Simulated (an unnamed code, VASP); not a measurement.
# Two plane-wave programs on TaN

```
CELL_PARAMETERS angstrom
0.00000 2.17900 2.17900
2.17900 0.00000 2.17900
2.17900 2.17900 0.00000
ATOMIC_POSITIONS crystal
Ta 0.50000 0.50000 0.50000
N 0.00000 0.00000 0.00000
```

Alike in both runs: task single point; functional PBE; k mesh 6 × 6 × 6; occupations fermi-dirac, width 0.05 eV; no spin polarisation.

```csv
,VASP,unnamed code
version,VASP 6.6.1,unnamed code
potentials or method,"VASP PAW PBE potentials, release 64 (Ta_pv, N)",unnamed-code PAW
plane-wave cutoff (eV),520,420
valence electrons in the cell,16,18
```

VASP gave:

```
gap on the k mesh at the Fermi level (eV) : none
pressure (GPa)                            : 16.1
```

Problem. Which values does the unnamed code return?

Solution. gap on the k mesh at the Fermi level (eV): none; pressure (GPa): 15.1.

A gap of «none» marks a metal or a gap that the smearing closes. VASP's potentials hold 16 valence electrons a cell and the unnamed code's 18, so a difference there can come from the potentials and not from the codes.

The k mesh is coarse, so the values compare programs but aren't converged. Spin-orbit coupling is off throughout.

Time and hardware:

- unnamed code: 0.82 s of wall time on 2 threads of an Intel Xeon Platinum 8259CL (Skylake/Cascade Lake), started by `dft run input.yaml --threads 2 --pin off --max-ram 5632MiB --backend cpu --events-out ev --progress --plain --runs-dir out`.

Each time is that of a single run on a shared host, so it is rough. A run may also have computed things that aren't shown. The unnamed code was a development build.
